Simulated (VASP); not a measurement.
Hf2CO2: single point with PBE+D3(BJ)

Hf2CO2, a slab with vacuum:

```
CELL_PARAMETERS angstrom
3.31773 0.00000 0.00000
-1.65886 2.87324 0.00000
0.00000 0.00000 22.78000
ATOMIC_POSITIONS crystal
O 0.66667 0.33333 0.47291
O 0.33333 0.66667 0.67276
Hf 0.33333 0.66667 0.51268
Hf 0.66667 0.33333 0.63278
C 0.00000 0.00000 0.57272
```

```yaml
Program: VASP 6.6.1
Task: single point
Functional: PBE
Dispersion: D3(BJ)
Potentials_or_basis: VASP PAW PBE potentials, release 64 (O, Hf_pv, C)
Cutoff: 520 eV
k_mesh: 12 × 12 × 1
Occupations: gaussian, width 0.04 eV
Spin: no spin polarisation
Dipole_correction: yes
Further_INCAR_settings: ALGO = Normal; EDIFF = 1e-06; NBANDS = 26; NELMDL = -8
```

The largest force is 0.171 eV/Å, the band gap on the k mesh is 1.14 eV (least direct gap 2.21 eV) and the dispersion energy per atom is -0.180 eV.

Forces in eV/Å, atoms in the order of the input:
```
O    0.000  0.000  0.105
O    0.000  0.000 -0.171
Hf   0.000  0.000 -0.038
Hf   0.000  0.000  0.093
C    0.000  0.000  0.011
```

Levels at points of the mesh, in eV from the valence-band top:
| k point | band 16 | band 17 | band 18 | band 19 | band 20 | band 21 |
| --- | --- | --- | --- | --- | --- | --- |
| (0.00, 0.00, 0.00) | -1.30 | 0.00 | 0.00 | 2.21 | 2.21 | 2.62 |
| (0.50, 0.00, 0.00) | -2.81 | -1.36 | -1.18 | 1.14 | 3.67 | 4.49 |

It took 5.2 min on 1 thread of Intel(R) Xeon(R) Processor (Emerald Rapids), on a shared host, peak memory 0.44 GiB.

Caveat: spin-orbit coupling is left out, which moves the levels of the heavy elements.
